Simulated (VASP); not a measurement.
# Na16H (a cell with a defect) in VASP: a series of runs

Runs on Na16H (a cell with a defect). Level: PBE. Tasks: single point.

Program: VASP 6.6.1. These are calculated values, not measurements. Logs are shortened: lines on timing, memory, paths and dates and some standing lists are left out, and cuts for length are marked.

## 1. The cell of the first run

The cell holds a defect, 17 atoms: a = 8.460 Å, b = 8.460 Å, c = 8.460 Å, α = 90.00°, β = 90.00°, γ = 90.00°.

## 2. Single point, PBE

INCAR reads:

```
PREC = Accurate
ENCUT = 520
EDIFF = 1E-7
ISMEAR = 0
SIGMA = 0.15
LREAL = Auto
LASPH = T
NELM = 100
ALGO = Normal
ISIF = 2
LWAVE = F
LCHARG = F
GGA = PE
NBANDS = 70
```

KPOINTS reads:

```
Automatic mesh
0
Gamma
  2 2 2
```

POSCAR reads:

```
Na16H
1.0
    8.4600000000      0.0000000000      0.0000000000
    0.0000000000      8.4600000000      0.0000000000
    0.0000000000      0.0000000000      8.4600000000
Na H
16 1
Direct
   -0.0213137116     -0.0003301418     -0.0285375887
    0.5185845154     -0.0001522459     -0.0058758865
    0.0053424350      0.4997458629     -0.0005726950
   -0.0171403073     -0.0006044917      0.5354658392
    0.2405894799      0.2342750591      0.2475042553
    0.5016971631      0.4998418440      0.0182657210
    0.5082263593     -0.0002411348      0.5077316785
    0.7596325059      0.2464801418      0.2552166667
    0.0129048463      0.4997209220      0.5045718676
    0.2406436170      0.7652790780      0.2474231678
    0.2647234043      0.2509845154      0.7569288416
    0.4940646572      0.4998735225      0.4857248227
    0.7596177305      0.7530847518      0.2551047281
    0.7450862884      0.2645726950      0.7487682033
    0.2648368794      0.7486377069      0.7569699764
    0.7456031915      0.7356929078      0.7486486998
    0.8080420804      0.0002702128      0.7533028369
```

Potentials or basis: VASP PAW PBE potentials, release 64 (Na_pv, H).

Launch:

```bash
$ cat potpaw_PBE.64/Na_pv/POTCAR potpaw_PBE.64/H/POTCAR > POTCAR
$ mpirun -np 1 vasp_std > vasp.out
```

OUTCAR:

```text
PREC = Accurate
   ENCUT = 520
   EDIFF = 1E-7
   ISMEAR = 0
   LREAL = Auto
   LASPH = T
   NELM = 100
   ISIF = 2
   GGA = PE

 ion  position               nearest neighbor table
   1  0.979  1.000  0.971-
   2  0.519  1.000  0.994-
   3  0.005  0.500  0.999-
   4  0.983  0.999  0.535-
   5  0.241  0.234  0.248-
   6  0.502  0.500  0.018-
[... 9 lines left out ...]
  16  0.746  0.736  0.749-
  17  0.808  0.000  0.753-

  LATTYP: Found a simple cubic cell.
 ALAT       =     8.4600000000

  Lattice vectors:

 A1 = (   8.4600000000,   0.0000000000,   0.0000000000)
 A2 = (   0.0000000000,   8.4600000000,   0.0000000000)
 A3 = (   0.0000000000,   0.0000000000,   8.4600000000)

Analysis of symmetry for initial positions (statically):
=====================================================================
 Subroutine PRICEL returns:
 Original cell was already a primitive cell.

 Routine SETGRP: Setting up the symmetry group for a
 simple cubic supercell.

 Subroutine GETGRP returns: Found  1 space group operations
 (whereof  1 operations were pure point group operations)
 out of a pool of 48 trial point group operations.

The static configuration has the point symmetry C_1 .

Analysis of symmetry for dynamics (positions and initial velocities):
=====================================================================
 Subroutine PRICEL returns:
 Original cell was already a primitive cell.

 Routine SETGRP: Setting up the symmetry group for a
 simple cubic supercell.

 Subroutine GETGRP returns: Found  1 space group operations
 (whereof  1 operations were pure point group operations)
 out of a pool of 48 trial point group operations.

The dynamic configuration has the point symmetry C_1 .

 Subroutine INISYM returns: Found  1 space group operations
 (whereof  1 operations are pure point group operations),
 and found     1 'primitive' translations

----------------------------------------------------------------------------------------

                                     Primitive cell

  volume of cell :     605.4957

  direct lattice vectors                    reciprocal lattice vectors
     8.460000000  0.000000000  0.000000000     0.118203310  0.000000000  0.000000000
     0.000000000  8.460000000  0.000000000     0.000000000  0.118203310  0.000000000
     0.000000000  0.000000000  8.460000000     0.000000000  0.000000000  0.118203310

  length of vectors
     8.460000000  8.460000000  8.460000000     0.118203310  0.118203310  0.118203310

  position of ions in fractional coordinates (direct lattice)
     0.978686288  0.999669858  0.971462411
     0.518584515  0.999847754  0.994124113
     0.005342435  0.499745863  0.999427305
     0.982859693  0.999395508  0.535465839
     0.240589480  0.234275059  0.247504255
     0.501697163  0.499841844  0.018265721
[... 9 lines left out ...]
     0.745603192  0.735692908  0.748648700
     0.808042080  0.000270213  0.753302837

  ion indices of the primitive-cell ions
   primitive index   ion index
                 1           1
                 2           2
                 3           3
                 4           4
                 5           5
                 6           6
[... 9 lines left out ...]
                16          16
                17          17

----------------------------------------------------------------------------------------

 KPOINTS: Automatic mesh

Automatic generation of k-mesh.
 Grid dimensions read from file:
 generate k-points for:    2    2    2

 Generating k-lattice:

  Cartesian coordinates                     Fractional coordinates (reciprocal lattice)
     0.059101655  0.000000000  0.000000000     0.500000000  0.000000000  0.000000000
     0.000000000  0.059101655  0.000000000     0.000000000  0.500000000  0.000000000
     0.000000000  0.000000000  0.059101655     0.000000000  0.000000000  0.500000000

  Length of vectors
     0.059101655  0.059101655  0.059101655

  Shift w.r.t. Gamma in fractional coordinates (k-lattice)
     0.000000000  0.000000000  0.000000000

 Subroutine IBZKPT returns following result:
 ===========================================

 Found      8 irreducible k-points:

 Following reciprocal coordinates:
            Coordinates               Weight
  0.000000  0.000000  0.000000      1.000000
  0.500000  0.000000  0.000000      1.000000
  0.000000  0.500000  0.000000      1.000000
  0.000000  0.000000  0.500000      1.000000
  0.500000  0.500000  0.000000      1.000000
  0.000000  0.500000  0.500000      1.000000
  0.500000  0.000000  0.500000      1.000000
  0.500000  0.500000  0.500000      1.000000
   k-points           NKPTS =      8   k-points in BZ     NKDIM =      8   number of bands    NBANDS=     70
   number of dos      NEDOS =    301   number of ions     NIONS =     17
   total plane-waves  NPLWV = 262144
   dimension x,y,z NGX =    64 NGY =   64 NGZ =   64
   dimension x,y,z NGXF=   128 NGYF=  128 NGZF=  128
   ions per type =              16   1
   NGX,Y,Z   is equivalent  to a cutoff of  12.58, 12.58, 12.58 a.u.
   NGXF,Y,Z  is equivalent  to a cutoff of  25.15, 25.15, 25.15 a.u.
 SYSTEM =  unknown system
   PREC   = accura    normal or accurate (medium, high low for compatibility)
   ISTART =      0    job   : 0-new  1-cont  2-samecut
   ICHARG =      2    charge: 1-file 2-atom 10-const
   ISPIN  =      1    spin polarized calculation?
   LNONCOLLINEAR =      F non collinear calculations
   LSORBIT =      F    spin-orbit coupling
   LASPH  =      T    aspherical Exc in radial PAW
   ENCUT  =  520.0 eV  38.22 Ry    6.18 a.u.  15.73 15.73 15.73*2*pi/ulx,y,z
   NELM   =    100;   NELMIN=  2; NELMDL= -5     # of ELM steps
   EDIFF  = 0.1E-06   stopping-criterion for ELM
   LREAL  =      T    real-space projection
   EDIFFG = 0.1E-05   stopping-criterion for IOM
   NSW    =      0    number of steps for IOM
   IBRION =     -1    ionic relax: 0-MD 1-quasi-New 2-CG
   NFREE  =      0    steps in history (QN), initial steepest desc. (CG)
   ISIF   =      2    stress and relaxation
   ISYM   =      2    0-nonsym 1-usesym 2-fastsym
   POTIM  = 0.5000    time-step for ionic-motion
   TEBEG  =    0.0;   TEEND  =   0.0 temperature during run
   PSTRESS=    0.0 pullay stress
   NELECT =     113.0000    total number of electrons
   NUPDOWN=      -1.0000    fix difference up-down
   EMIN   =  10.00;   EMAX   =-10.00  energy-range for DOS
   EFERMI =   0.00;   METHOD = LEGACY
   ISMEAR =     0;   SIGMA  =   0.15  broadening in eV -4-tet -1-fermi 0-gaus
   EFERMI_NEDOS =   21; number of points for ismear=-14 and -15
   IALGO  =     38    algorithm
   IMIX   =      4    mixing-type and parameters
     AMIX     =   0.40;   BMIX     =  1.00
     AMIX_MAG =   1.60;   BMIX_MAG =  1.00
  volume/ion in A,a.u.               =      35.62       240.36
  Fermi-wavevector in a.u.,A,eV,Ry     =   0.935543  1.767921 11.908383  0.875241
  Thomas-Fermi vector in A             =   2.062462
   LORBIT       =      0    0 simple, 1 ext, 2 COOP (PROOUT), +10 PAW based schemes
   GGA     = PE    functional components
   LHFCALC =     F    Hartree Fock is set to
   AEXX    =    0.0000 exact exchange contribution
   IVDW    =     0    specifies the selected vdW correction
   LEPSILON=     F    determine dielectric tensor
   LRPA    =     F    only Hartree local field effects (RPA)
 non-spin polarized calculation
 Gauss-broadening in eV      SIGMA  =   0.15
  energy-cutoff  :      520.00
  volume of cell :      605.50
 maximum number of plane-waves:     16384
 NGX is ok and might be reduce to    64

 number of electron     113.0000003 magnetization

 Free energy of the ion-electron system (eV)
  ---------------------------------------------------
  ext. energy  EPLUGINS =         0.00000000
  ---------------------------------------------------
  free energy    TOTEN  =       -24.02287247 eV

  energy without entropy =      -23.81881584  energy(sigma->0) =      -23.92084415

 E-fermi :   0.1694     XC(G=0):  -6.4726

 val. band max:        0.0073243873   @ k =   0.0000   0.0000   0.0000
 cond. band min:       0.1698232181   @ k =   0.5000   0.5000   0.0000
 fundamental gap:      0.1624988308
 Fermi energy:         0.1694331897

 k-point     1 :       0.0000    0.0000    0.0000
  band No.  band energies     occupation
      1     -24.7392      2.00000
      2     -24.7321      2.00000
      3     -24.7311      2.00000
      4     -24.7300      2.00000
      5     -24.7253      2.00000
      6     -24.7248      2.00000
[... 60 lines left out ...]
     67       1.4746      0.00000
     68       2.4516      0.00000

 k-point     2 :       0.5000    0.0000    0.0000
  band No.  band energies     occupation
      1     -24.7392      2.00000
      2     -24.7320      2.00000
      3     -24.7310      2.00000
      4     -24.7299      2.00000
      5     -24.7252      2.00000
      6     -24.7248      2.00000
[... 60 lines left out ...]
     67       1.9933      0.00000
     68       2.0104      0.00000

 k-point     3 :       0.0000    0.5000    0.0000
  band No.  band energies     occupation
      1     -24.7392      2.00000
      2     -24.7321      2.00000
      3     -24.7310      2.00000
      4     -24.7299      2.00000
      5     -24.7252      2.00000
      6     -24.7248      2.00000
[... 344 lines left out ...]
     67       2.5076      0.00000
     68       2.5391      0.00000

 k-point     8 :       0.5000    0.5000    0.5000
  band No.  band energies     occupation
      1     -24.7386      2.00000
      2     -24.7311      2.00000
      3     -24.7309      2.00000
      4     -24.7306      2.00000
      5     -24.7255      2.00000
      6     -24.7252      2.00000
[... 60 lines left out ...]
     67       2.5018      0.00000
     68       2.5233      0.00000
 [bands above 68 left out]

------------------------ aborting loop because EDIFF is reached ----------------------------------------

  FORCE on cell =-STRESS in cart. coord.  units (eV):
  Direction    XX          YY          ZZ          XY          YZ          ZX
  --------------------------------------------------------------------------------------
  -------------------------------------------------------------------------------------
  Total       -0.7751706     -0.5555175     -0.7169775      0.0025730     -0.0004841      0.0636578
  in kB       -2.0511471     -1.4699321     -1.8971647      0.0068084     -0.0012808      0.1684423
  external PRESSURE =      -1.8060813 kB  Pullay stress =       0.0000000 kB

 VOLUME and BASIS-vectors are now :
 -----------------------------------------------------------------------------
  energy-cutoff  :      520.00
  volume of cell :      605.50
      direct lattice vectors                 reciprocal lattice vectors
     8.460000000  0.000000000  0.000000000     0.118203310  0.000000000  0.000000000
     0.000000000  8.460000000  0.000000000     0.000000000  0.118203310  0.000000000
     0.000000000  0.000000000  8.460000000     0.000000000  0.000000000  0.118203310

 POSITION                                       TOTAL-FORCE (eV/Angst)
 -----------------------------------------------------------------------------------
      8.27969      8.45721      8.21857         0.007146      0.001819      0.010261
      4.38723      8.45871      8.41029        -0.003072     -0.000026      0.000002
      0.04520      4.22785      8.45516        -0.001264      0.000712     -0.001331
      8.31499      8.45489      4.53004         0.010306      0.003563     -0.016042
      2.03539      1.98197      2.09389        -0.000614      0.003905      0.004064
      4.24436      4.22866      0.15453        -0.000141      0.000461     -0.000902
[... 9 lines left out ...]
      6.30780      6.22396      6.33357        -0.005093     -0.011669      0.003447
      6.83604      0.00229      6.37294        -0.000567     -0.002670      0.001496
 -----------------------------------------------------------------------------------
    total drift:                               -0.000732     -0.000486      0.000423

  FREE ENERGIE OF THE ION-ELECTRON SYSTEM (eV)
  ---------------------------------------------------
  free  energy   TOTEN  =       -24.0228724737 eV

  energy  without entropy=      -23.8188158354  energy(sigma->0) =      -23.92084415
```

It took 6.4 min on 1 thread of Intel Xeon Platinum 8488C (Sapphire Rapids), shared host; peak memory 0.64 GiB.

What came out:

| Item | Value |
| --- | --- |
| Free energy | -24.0229 eV |
| Pressure | -0.2 GPa |
| Largest force | 0.019 eV/Å |
| Band gap on the k mesh | zero (an odd number of electrons rules out a gap without spin polarisation) |

Forces on the atoms (eV/Å):
```
Na   0.007  0.002  0.010
Na  -0.003  0.000  0.000
Na  -0.001  0.001 -0.001
Na   0.010  0.004 -0.016
Na  -0.001  0.004  0.004
Na   0.000  0.000 -0.001
Na   0.001  0.000  0.001
Na  -0.002  0.000 -0.001
Na  -0.005  0.001  0.001
Na  -0.001 -0.004  0.004
Na  -0.001  0.000 -0.005
Na   0.004  0.000  0.003
Na  -0.002  0.000 -0.001
Na  -0.001  0.008  0.002
Na  -0.001 -0.001 -0.005
Na  -0.005 -0.012  0.003
H   -0.001 -0.003  0.001
```

Caveat: the k points lie up to 0.37 Å⁻¹ apart, too coarse for converged energies and pressures of a metal.

## 3. Single point, PBE

INCAR reads:

```
PREC = Accurate
ENCUT = 520
EDIFF = 1E-6
ISMEAR = 0
SIGMA = 0.15
LREAL = Auto
LASPH = True
NELM = 100
ALGO = Normal
ISIF = 2
LWAVE = False
LCHARG = False
GGA = PE
NBANDS = 70
```

KPOINTS is that of step 2.

POSCAR reads:

```
Na16H
1.0
    8.4600000000      0.0000000000      0.0000000000
    0.0000000000      8.4600000000      0.0000000000
    0.0000000000      0.0000000000      8.4600000000
Na H
16 1
Direct
   -0.0096338061      0.0000624113     -0.0232674941
    0.4996001182     -0.0001872340      0.0052874704
    0.0009208038      0.4998573286     -0.0060447991
   -0.0051709220     -0.0000509456      0.5259453901
    0.2381226950      0.2457560284      0.2480801418
    0.5054940898      0.4998648936      0.0161962175
    0.4936534279     -0.0002316785      0.4967059102
    0.7585829787      0.2435414894      0.2529496454
    0.0061326241      0.4998549645      0.5077387707
    0.2380671395      0.7539913712      0.2480308511
    0.2675686761      0.2549768322      0.7542158392
    0.5002796690      0.4998914894      0.4855340426
    0.7586020095      0.7561476359      0.2528814421
    0.7445094563      0.2498975177      0.7486475177
    0.2674969267      0.7447586288      0.7542421986
    0.7441797872      0.7494853428      0.7485929078
    0.8428005910     -0.0002016548      0.7499820331
```

Potentials or basis: VASP PAW PBE potentials, release 64 (Na_pv, H).

Launch:

```bash
$ cat potpaw_PBE.64/Na_pv/POTCAR potpaw_PBE.64/H/POTCAR > POTCAR
$ mpirun -np 1 vasp_std > vasp.out
```

Wall time 5.8 min (1 thread of Intel Xeon Platinum 8488C (Sapphire Rapids), shared host); peak memory 0.63 GiB.

Results (log left out):

* Free energy: -24.0296 eV
* Pressure: -0.1 GPa
* Largest force: 0.011 eV/Å
* Band gap on the k mesh: zero (an odd number of electrons rules out a gap without spin polarisation)

Forces in eV/Å, atoms in the order of the input:
```
Na   0.006 -0.002  0.003
Na  -0.006  0.000  0.002
Na  -0.002  0.000 -0.002
Na   0.006 -0.001 -0.006
Na  -0.002  0.005  0.003
Na   0.000  0.000 -0.001
Na  -0.003  0.000 -0.004
Na  -0.002  0.000  0.000
Na  -0.005  0.000  0.002
Na  -0.002 -0.005  0.003
Na   0.000  0.002 -0.003
Na   0.004  0.000  0.001
Na  -0.001  0.001  0.000
Na  -0.004  0.004  0.001
Na   0.000 -0.002 -0.003
Na  -0.001  0.000  0.001
H    0.011 -0.002  0.002
```

Levels at points of the mesh, in eV from the Fermi level:
| k point | band 52 | band 53 | band 54 | band 55 | band 56 | band 57 | band 58 | band 59 | band 60 | band 61 |
| --- | --- | --- | --- | --- | --- | --- | --- | --- | --- | --- |
| (0.00, 0.00, 0.00) | -1.00 | -0.99 | -0.99 | -0.96 | -0.16 | 0.86 | 0.87 | 0.87 | 0.88 | 0.88 |
| (0.50, 0.00, 0.00) | -0.48 | -0.47 | -0.47 | -0.47 | -0.47 | -0.46 | -0.44 | 0.50 | 1.35 | 1.35 |
| (0.00, 0.50, 0.00) | -0.48 | -0.48 | -0.47 | -0.47 | -0.46 | -0.46 | -0.44 | 0.55 | 1.35 | 1.36 |
| (0.00, 0.00, 0.50) | -0.48 | -0.48 | -0.48 | -0.46 | -0.46 | -0.45 | -0.44 | 0.51 | 1.34 | 1.36 |
| (0.50, 0.50, 0.00) | -2.03 | -1.21 | 0.03 | 0.04 | 0.04 | 0.05 | 0.05 | 0.05 | 0.05 | 1.09 |
| (0.00, 0.50, 0.50) | -2.03 | -1.23 | 0.03 | 0.04 | 0.05 | 0.05 | 0.05 | 0.06 | 0.06 | 1.03 |
| (0.50, 0.00, 0.50) | -2.02 | -1.21 | 0.03 | 0.03 | 0.03 | 0.04 | 0.05 | 0.06 | 0.07 | 1.16 |
| (0.50, 0.50, 0.50) | -1.52 | -1.51 | -1.50 | -1.50 | -1.48 | 0.15 | 2.29 | 2.29 | 2.30 | 2.30 |

Caveat: the k points lie up to 0.37 Å⁻¹ apart, too coarse for converged energies and pressures of a metal.

The gap in the log of VASP goes by the Fermi energy; the results here count the filled bands.